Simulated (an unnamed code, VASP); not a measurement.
# One calculation of Ru8N, two programs

Contents of INCAR:

```
SYSTEM = Ru8N
PREC     = Accurate       ! precision mode
ENCUT    = 520            ! plane-wave cutoff, eV
EDIFF    = 1E-6           ! SCF threshold, eV
ISMEAR   = 0              ! smearing method
SIGMA    = 0.1            ! smearing width, eV
LREAL    = .False.        ! projectors in reciprocal space
LASPH    = .True.         ! aspherical terms in the spheres
NELM     = 120            ! most SCF steps
ALGO     = Normal         ! electronic algorithm
ISIF     = 2              ! what is computed and relaxed
LWAVE    = .False.        ! write WAVECAR
LCHARG   = .False.        ! write CHGCAR
LDIPOL   = .True.       
IDIPOL   = 3            
DIPOL    = 0.5 0.5 0.317
GGA      = PE             ! functional
IVDW     = 12             ! dispersion correction
NBANDS   = 132            ! bands
GGA_COMPAT= .False.      
NELMDL   = -8
```

Contents of KPOINTS:

```
Automatic mesh
0
Gamma
  6 6 1
  0 0 0
```

Contents of POSCAR:

```
Ru8N
1.0
    5.3951895594      0.0000000000      0.0000000000
   -2.6975947797      4.6723712167      0.0000000000
    0.0000000000      0.0000000000     25.0383144398
Ru N
16 2
Direct
    0.3333333333      0.1666666667      0.1597551628
    0.3333333333      0.6666666667      0.1597551628
    0.8333333333      0.1666666667      0.1597551628
    0.8333333333      0.6666666667      0.1597551628
    0.1666666667      0.3333333333      0.2449409688
    0.1666666667      0.8333333333      0.2449409688
    0.6666666667      0.3333333333      0.2449409688
    0.6666666667      0.8333333333      0.2449409688
    0.3333333333      0.1666666667      0.3299719610
    0.3333333333      0.6666666667      0.3299719610
    0.8333333333      0.1666666667      0.3299719610
    0.8333333333      0.6666666667      0.3299719610
    0.1666666667      0.3333333333      0.4128997766
    0.1666666667      0.8333333333      0.4128997766
    0.6666666667      0.3333333333      0.4128997766
    0.6666666667      0.8333333333      0.4128997766
    0.2500000000      0.5000000000      0.5327161488
    0.2500000000      0.5000000000      0.5766488185
```

Input for the unnamed code:

```yaml
crystal:
  lattice:
    - [5.3951895594, 0.0, 0.0]
    - [-2.6975947797, 4.6723712167, 0.0]
    - [0.0, 0.0, 25.0383144398]
  atoms:
    - { symbol: Ru, position: [0.3333333333, 0.1666666667, 0.1597551628] }
    - { symbol: Ru, position: [0.3333333333, 0.6666666667, 0.1597551628] }
    - { symbol: Ru, position: [0.8333333333, 0.1666666667, 0.1597551628] }
    - { symbol: Ru, position: [0.8333333333, 0.6666666667, 0.1597551628] }
    - { symbol: Ru, position: [0.1666666667, 0.3333333333, 0.2449409688] }
    - { symbol: Ru, position: [0.1666666667, 0.8333333333, 0.2449409688] }
    - { symbol: Ru, position: [0.6666666667, 0.3333333333, 0.2449409688] }
    - { symbol: Ru, position: [0.6666666667, 0.8333333333, 0.2449409688] }
    - { symbol: Ru, position: [0.3333333333, 0.1666666667, 0.329971961] }
    - { symbol: Ru, position: [0.3333333333, 0.6666666667, 0.329971961] }
    - { symbol: Ru, position: [0.8333333333, 0.1666666667, 0.329971961] }
    - { symbol: Ru, position: [0.8333333333, 0.6666666667, 0.329971961] }
    - { symbol: Ru, position: [0.1666666667, 0.3333333333, 0.4128997766] }
    - { symbol: Ru, position: [0.1666666667, 0.8333333333, 0.4128997766] }
    - { symbol: Ru, position: [0.6666666667, 0.3333333333, 0.4128997766] }
    - { symbol: Ru, position: [0.6666666667, 0.8333333333, 0.4128997766] }
    - { symbol: "N", position: [0.25, 0.5, 0.5327161488] }
    - { symbol: "N", position: [0.25, 0.5, 0.5766488185] }
basis:
  ecutwfc: 420
kpoints:
  mp_grid: { grid: [6, 6, 1] }
hamiltonian:
  xc: pbe
  dispersion: d3bj
scf:
  occupations: { method: gaussian, width: 0.1 }
output:
  forces: true
  eigenvalues: true
efield:
  axis: 3
  dipole_correction: true
  ramp_width: 0.04
```

Alike in both runs: task single point; functional PBE; dispersion D3(BJ); k mesh 6 × 6 × 1; occupations gaussian, width 0.1 eV; no spin polarisation.

|  | VASP | unnamed code |
| --- | --- | --- |
| version | VASP 6.6.1 | unnamed code |
| potentials or method | VASP PAW PBE potentials, release 64 (Ru_pv, N) | scalar-relativistic, plane waves, PAW |
| plane-wave cutoff (eV) | 520 | 420 |
| valence electrons in the cell | 234 | 266 |

```tsv
	VASP	unnamed code	unnamed code less VASP
gap on the k mesh at the Fermi level (eV)	none	none	-
rms of the force components (eV/Å)	0.479	0.224	-0.2552
```

Atom by atom the forces differ by 0.344 eV/Å (rms over components). A gap of «none» marks a metal or a gap that the smearing closes. One of these differences is far larger than is usual between the two programs; its cause wasn't traced. VASP's potentials hold 234 valence electrons a cell and the unnamed code's 266, so a difference there can come from the potentials and not from the codes.

Noted on VASP's run: the standard files for N, O and F lose accuracy on very short bonds.

Cost of the runs:

|  | unnamed code | VASP |
| --- | --- | --- |
| wall time | 44 s | not given |
| run on | 4 threads | 1 core |
| processor | Arm Neoverse V1 | virtual AMD Turin |
| launch command | `dft run input.yaml --threads 4 --pin off --max-ram 12288MiB --backend cpu --events-out ev --progress --plain --runs-dir out` | `mpirun -np 1 vasp_std > vasp.out` |

Each run was timed once on a shared host, so it is rough. A time includes anything else that the run computed. The unnamed code was a development build. These times show the scale of the cost.
